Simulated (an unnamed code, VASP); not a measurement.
MgI2 in VASP and in the unnamed code

The input POSCAR:

```
MgI2
1.0
    4.0948548638      0.0000000000      0.0000000000
   -2.0474274319      3.5462483368      0.0000000000
    0.0000000000      0.0000000000      6.7702253554
Mg I
1 2
Direct
    0.0000000000      0.0000000000      0.0000000000
    0.3333333333      0.6666666667      0.2479103754
    0.6666666667      0.3333333333      0.7520896246
```

The input INCAR.step1:

```
SYSTEM = MgI2
PREC = Accurate
ENCUT = 520
ISMEAR = 0
SIGMA = 0.01
LREAL = .False.
LASPH = .True.
NELM = 80
NBANDS = 15
GGA = PE
ALGO = Normal
EDIFF = 1E-4
LWAVE = .True.
LCHARG = .False.
```

Contents of INCAR.step2:

```
SYSTEM = MgI2
PREC = Accurate
ENCUT = 520
EDIFF = 1E-6
ISMEAR = 0
SIGMA = 0.01
LREAL = .False.
LASPH = .True.
NELM = 80
ALGO = Normal
ISIF = 2
LWAVE = .False.
LCHARG = .False.
METAGGA = R2SCAN
LMIXTAU = .True.
NBANDS = 15
ISTART = 1
```

The input KPOINTS:

```
Automatic mesh
0
Gamma
  12 12 4
  0 0 0
```

Input for the unnamed code:

```yaml
crystal:
  lattice:
    - [4.0948548638, 0.0, 0.0]
    - [-2.0474274319, 3.5462483368, 0.0]
    - [0.0, 0.0, 6.7702253554]
  atoms:
    - { symbol: Mg, position: [0.0, 0.0, 0.0] }
    - { symbol: I, position: [0.3333333333, 0.6666666667, 0.2479103754] }
    - { symbol: I, position: [0.6666666667, 0.3333333333, 0.7520896246] }
kpoints:
  mp_grid: { grid: [12, 12, 4] }
  band_path:
    path:
      - [0.0, 0.0, 0.0]
      - [0.5, 0.0, 0.0]
      - [0.3333333333, 0.3333333333, 0.0]
      - [0.0, 0.0, 0.5]
      - [0.5, 0.0, 0.5]
      - [0.3333333333, 0.3333333333, 0.5]
      - [0.0, 0.463542, 0.322917]
    npoints: 1
hamiltonian:
  xc: r2scan
scf:
  occupations: { method: fixed }
  n_extra_bands: 4
output:
  forces: true
  stress: true
  eigenvalues: true
```

Change from the starting cell: hydrostatic strain -1.5%.

Alike in both runs: task single point; functional r2SCAN; k mesh 12 × 12 × 4; no spin polarisation.

```csv
,VASP,unnamed code
version,VASP 6.6.1,unnamed code
potentials or method,"VASP PAW PBE potentials, release 64 (Mg, I)","plane waves, PAW"
plane-wave cutoff (eV),520,500
occupations,"gaussian, width 0.01 eV",fixed
valence electrons in the cell,16,44
```

```csv
,VASP,unnamed code,unnamed code less VASP
gap on the k mesh at the Fermi level (eV),4.11,4.15,+0.033
pressure (GPa),1.6,1.7,+0.12
"traceless stress, the component that is largest in VASP (GPa)",-0.30,-0.31,-0.005
rms of the force components (eV/Å),0.021,0.012,-0.0084
```

VASP's potentials were made for PBE, not for r2SCAN. Atom by atom the forces differ by 0.008 eV/Å (rms over components). VASP's potentials hold 16 valence electrons a cell and the unnamed code's 44, so a difference there can come from the potentials and not from the codes.

Spin-orbit coupling is off throughout.

How long it took:

|  | VASP | unnamed code |
| --- | --- | --- |
| wall time | not given | 15 s |
| run on | 1 core | 4 threads |
| processor | virtual AMD Turin | Intel Xeon at 2.5 GHz (Skylake/Cascade Lake) |
| launch command | `mpirun -np 1 vasp_std > vasp.out` | `dft run input.yaml --threads 4 --pin off --max-ram 4608MiB --backend cpu --events-out ev --progress --plain --runs-dir out` |

Each time is that of a single run on a shared host, so it is rough. A time includes anything else that the run computed. The unnamed code was a development build. These times show the scale of the cost.
